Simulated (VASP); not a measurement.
# BaAgF3 (Pmmm) in VASP: single point with PBE

Aim: the single point of BaAgF3 with PBE.

Everything below comes from runs of VASP 6.6.1. Logs are shortened: lines on timing, memory, paths and dates and some standing lists are left out, and cuts for length are marked.

## Step 1: The cell of the first run

The typed cell holds 5 atoms: a = 5.030 Å, b = 5.034 Å, c = 5.041 Å, α = 90.00°, β = 90.00°, γ = 90.00°.

The cell was generated, and may not be a known phase.

## Step 2: Single point, PBE

File INCAR:

```
SYSTEM = BaAgF3
ALGO = Normal
EDIFF = 1E-6
ENCUT = 600
GGA = PE
GGA_COMPAT = .FALSE.
ISIF = 2
ISMEAR = 0
LASPH = .TRUE.
LCHARG = .FALSE.
LREAL = .FALSE.
LWAVE = .FALSE.
NBANDS = 29
NELM = 120
PREC = Accurate
SIGMA = 0.15
```

File KPOINTS:

```
k-points
0
G
  3 3 3
  0 0 0
```

File POSCAR:

```
BaAgF3
1.0
    5.0301555661      0.0000000000      0.0000000000
    0.0000000000      5.0344450726      0.0000000000
    0.0000000000      0.0000000000      5.0405185492
Ba Ag F
1 1 3
Direct
    0.5000000000      0.5000000000      0.5000000000
    0.0000000000      0.0000000000      0.0000000000
    0.0000000000      0.5000000000      0.5000000000
    0.5000000000      0.5000000000      0.0000000000
    0.5000000000      0.0000000000      0.5000000000
```

Potentials or basis: VASP PAW PBE potentials, release 64 (Ba_sv, Ag, F).

Command:

```
cat potpaw_PBE.64/Ba_sv/POTCAR potpaw_PBE.64/Ag/POTCAR potpaw_PBE.64/F/POTCAR > POTCAR
mpirun -np 1 vasp_std > vasp.out
```

OUTCAR:

```text
SYSTEM = BaAgF3
   EDIFF = 1E-6
   ENCUT = 600
   GGA = PE
   ISIF = 2
   ISMEAR = 0
   LASPH = .TRUE.
   LREAL = .FALSE.
   NELM = 120
   PREC = Accurate

 ion  position               nearest neighbor table
   1  0.500  0.500  0.500-   3 2.52   3 2.52   5 2.52   5 2.52   4 2.52   4 2.52
   2  0.000  0.000  0.000-
   3  0.000  0.500  0.500-   1 2.52   1 2.52
   4  0.500  0.500  0.000-   1 2.52   1 2.52
   5  0.500  0.000  0.500-   1 2.52   1 2.52

  LATTYP: Found a simple orthorhombic cell.
 ALAT       =     5.0301555661
 B/A-ratio  =     1.0008527582
 C/A-ratio  =     1.0020601715

  Lattice vectors:

 A1 = (   5.0301555661,   0.0000000000,   0.0000000000)
 A2 = (   0.0000000000,   5.0344450726,   0.0000000000)
 A3 = (   0.0000000000,   0.0000000000,   5.0405185492)

Analysis of symmetry for initial positions (statically):
=====================================================================
 Subroutine PRICEL returns:
 Original cell was already a primitive cell.

 Routine SETGRP: Setting up the symmetry group for a
 simple orthorhombic supercell.

 Subroutine GETGRP returns: Found  8 space group operations
 (whereof  8 operations were pure point group operations)
 out of a pool of  8 trial point group operations.

The static configuration has the point symmetry D_2h.

Analysis of symmetry for dynamics (positions and initial velocities):
=====================================================================
 Subroutine PRICEL returns:
 Original cell was already a primitive cell.

 Routine SETGRP: Setting up the symmetry group for a
 simple orthorhombic supercell.

 Subroutine GETGRP returns: Found  8 space group operations
 (whereof  8 operations were pure point group operations)
 out of a pool of  8 trial point group operations.

The dynamic configuration has the point symmetry D_2h.

 Subroutine INISYM returns: Found  8 space group operations
 (whereof  8 operations are pure point group operations),
 and found     1 'primitive' translations

----------------------------------------------------------------------------------------

                                     Primitive cell

  volume of cell :     127.6463

[... 72 lines left out ...]
   LNONCOLLINEAR =      F non collinear calculations
   LSORBIT =      F    spin-orbit coupling
   LASPH  =      T    aspherical Exc in radial PAW
   ENCUT  =  600.0 eV  44.10 Ry    6.64 a.u.  10.05 10.06 10.07*2*pi/ulx,y,z
   NELM   =    120;   NELMIN=  2; NELMDL= -5     # of ELM steps
   EDIFF  = 0.1E-05   stopping-criterion for ELM
   LREAL  =      F    real-space projection
   EDIFFG = 0.1E-04   stopping-criterion for IOM
   NSW    =      0    number of steps for IOM
   IBRION =     -1    ionic relax: 0-MD 1-quasi-New 2-CG
   NFREE  =      0    steps in history (QN), initial steepest desc. (CG)
   ISIF   =      2    stress and relaxation
   ISYM   =      2    0-nonsym 1-usesym 2-fastsym
   POTIM  = 0.5000    time-step for ionic-motion
   TEBEG  =    0.0;   TEEND  =   0.0 temperature during run
   PSTRESS=    0.0 pullay stress
   NELECT =      42.0000    total number of electrons
   NUPDOWN=      -1.0000    fix difference up-down
   EMIN   =  10.00;   EMAX   =-10.00  energy-range for DOS
   EFERMI =   0.00;   METHOD = LEGACY
   ISMEAR =     0;   SIGMA  =   0.15  broadening in eV -4-tet -1-fermi 0-gaus
   EFERMI_NEDOS =   21; number of points for ismear=-14 and -15
   IALGO  =     38    algorithm
   IMIX   =      4    mixing-type and parameters
     AMIX     =   0.40;   BMIX     =  1.00
     AMIX_MAG =   1.60;   BMIX_MAG =  1.00
  volume/ion in A,a.u.               =      25.53       172.28
  Fermi-wavevector in a.u.,A,eV,Ry     =   1.130200  2.135768 17.379420  1.277351
  Thomas-Fermi vector in A             =   2.266895
   LORBIT       =      0    0 simple, 1 ext, 2 COOP (PROOUT), +10 PAW based schemes
   GGA     = PE    functional components
   LHFCALC =     F    Hartree Fock is set to
   AEXX    =    0.0000 exact exchange contribution
   IVDW    =     0    specifies the selected vdW correction
   LEPSILON=     F    determine dielectric tensor
   LRPA    =     F    only Hartree local field effects (RPA)
 non-spin polarized calculation
 Gauss-broadening in eV      SIGMA  =   0.15
  energy-cutoff  :      600.00
  volume of cell :      127.65
 maximum number of plane-waves:      4313
   NGX = 21   NGY = 21   NGZ = 21

 number of electron      42.0000032 magnetization

 Free energy of the ion-electron system (eV)
  ---------------------------------------------------
  ext. energy  EPLUGINS =         0.00000000
  ---------------------------------------------------
  free energy    TOTEN  =       -21.35395032 eV

  energy without entropy =      -21.35395032  energy(sigma->0) =      -21.35395032

 E-fermi :  -1.4602     XC(G=0):  -7.6475

 val. band max:       -2.0637629910   @ k =   0.0000   0.0000   0.0000
 cond. band min:      -0.9023285829   @ k =   0.0000   0.0000   0.0000
 fundamental gap:      1.1614344081
 Fermi energy:        -1.4602066917

 k-point     1 :       0.0000    0.0000    0.0000
  band No.  band energies     occupation
      1     -25.1886      2.00000
      2     -21.5061      2.00000
      3     -21.5017      2.00000
      4     -21.1827      2.00000
      5     -10.7182      2.00000
      6     -10.7150      2.00000
[... 245 lines left out ...]
     28       7.7034      0.00000
     29       9.5601      0.00000

------------------------ aborting loop because EDIFF is reached ----------------------------------------

  FORCE on cell =-STRESS in cart. coord.  units (eV):
  Direction    XX          YY          ZZ          XY          YZ          ZX
  --------------------------------------------------------------------------------------
  -------------------------------------------------------------------------------------
  Total        0.6305466      0.5806778      0.5113443      0.0000000      0.0000000      0.0000000
  in kB        7.9144279      7.2884902      6.4182371      0.0000000      0.0000000      0.0000000
  external PRESSURE =       7.2070518 kB  Pullay stress =       0.0000000 kB

 VOLUME and BASIS-vectors are now :
 -----------------------------------------------------------------------------
  energy-cutoff  :      600.00
  volume of cell :      127.65
      direct lattice vectors                 reciprocal lattice vectors
     5.030155566  0.000000000  0.000000000     0.198801009  0.000000000  0.000000000
     0.000000000  5.034445073  0.000000000     0.000000000  0.198631624  0.000000000
     0.000000000  0.000000000  5.040518549     0.000000000  0.000000000  0.198392286

 POSITION                                       TOTAL-FORCE (eV/Angst)
 -----------------------------------------------------------------------------------
      2.51508      2.51722      2.52026         0.000000      0.000000      0.000000
      0.00000      0.00000      0.00000         0.000000      0.000000      0.000000
      0.00000      2.51722      2.52026         0.000000      0.000000      0.000000
      2.51508      2.51722      0.00000         0.000000      0.000000      0.000000
      2.51508      0.00000      2.52026         0.000000      0.000000      0.000000
 -----------------------------------------------------------------------------------
    total drift:                                0.000000      0.000000     -0.000000

  FREE ENERGIE OF THE ION-ELECTRON SYSTEM (eV)
  ---------------------------------------------------
  free  energy   TOTEN  =       -21.3539503249 eV

  energy  without entropy=      -21.3539503184  energy(sigma->0) =      -21.35395032
```

OSZICAR:

```text
N       E                     dE             d eps       ncg     rms          rms(c)
DAV:   1     0.344854801656E+03    0.34485E+03   -0.22111E+04   464   0.144E+03
DAV:   2     0.557457600417E+00   -0.34430E+03   -0.33013E+03   586   0.320E+02
DAV:   3    -0.263257532274E+02   -0.26883E+02   -0.26740E+02   529   0.956E+01
DAV:   4    -0.271646032607E+02   -0.83885E+00   -0.83819E+00   692   0.125E+01
DAV:   5    -0.271688926659E+02   -0.42894E-02   -0.42885E-02   520   0.978E-01    0.121E+01
DAV:   6    -0.221896707560E+02    0.49792E+01   -0.17132E+01   534   0.241E+01    0.633E+00
DAV:   7    -0.217363712624E+02    0.45330E+00   -0.95567E-01   561   0.578E+00    0.330E+00
DAV:   8    -0.213476909482E+02    0.38868E+00   -0.37295E-01   571   0.761E+00    0.525E-01
DAV:   9    -0.213520621006E+02   -0.43712E-02   -0.16839E-01   584   0.257E+00    0.598E-01
DAV:  10    -0.213520269059E+02    0.35195E-04   -0.66571E-03   533   0.484E-01    0.421E-01
DAV:  11    -0.213540025254E+02   -0.19756E-02   -0.55502E-03   489   0.512E-01    0.105E-01
DAV:  12    -0.213539880524E+02    0.14473E-04   -0.95203E-04   611   0.235E-01    0.611E-02
DAV:  13    -0.213539355241E+02    0.52528E-04   -0.25269E-04   535   0.925E-02    0.119E-02
DAV:  14    -0.213539484639E+02   -0.12940E-04   -0.26179E-05   504   0.322E-02    0.866E-03
DAV:  15    -0.213539528544E+02   -0.43905E-05   -0.53865E-06   534   0.162E-02    0.137E-02
DAV:  16    -0.213539503371E+02    0.25173E-05   -0.91314E-06   547   0.171E-02    0.189E-03
DAV:  17    -0.213539503249E+02    0.12243E-07   -0.42019E-07   353   0.470E-03
   1 F= -.21353950E+02 E0= -.21353950E+02  d E =-.647451E-08
```

stdout:

```text
POSCAR found type information on POSCAR BaAgF
 POSCAR found :  3 types and       5 ions
 scaLAPACK will be used
 LDA part: xc-table for (Slater+PW92), standard interpolation
 POSCAR, INCAR and KPOINTS ok, starting setup
 FFT: planning ... GRIDC
 FFT: planning ... GRID_SOFT
 FFT: planning ... GRID
 WAVECAR not read
 entering main loop
```

Wall time 48 s (1 thread of Intel Xeon 8481C, shared host); peak memory 0.26 GiB.

What came out:

```yaml
Free_energy: -21.3540 eV
Pressure: 0.7 GPa
Band_gap_on_the_k_mesh: 1.16 eV
```

Levels at points of the mesh, in eV from the valence-band top:
| k point | band 19 | band 20 | band 21 | band 22 | band 23 | band 24 |
| --- | --- | --- | --- | --- | --- | --- |
| (0.00, 0.00, 0.00) | -0.01 | -0.01 | 0.00 | 1.16 | 8.03 | 8.04 |

Caveat: spin-orbit coupling is left out, which moves the levels of the heavy elements.
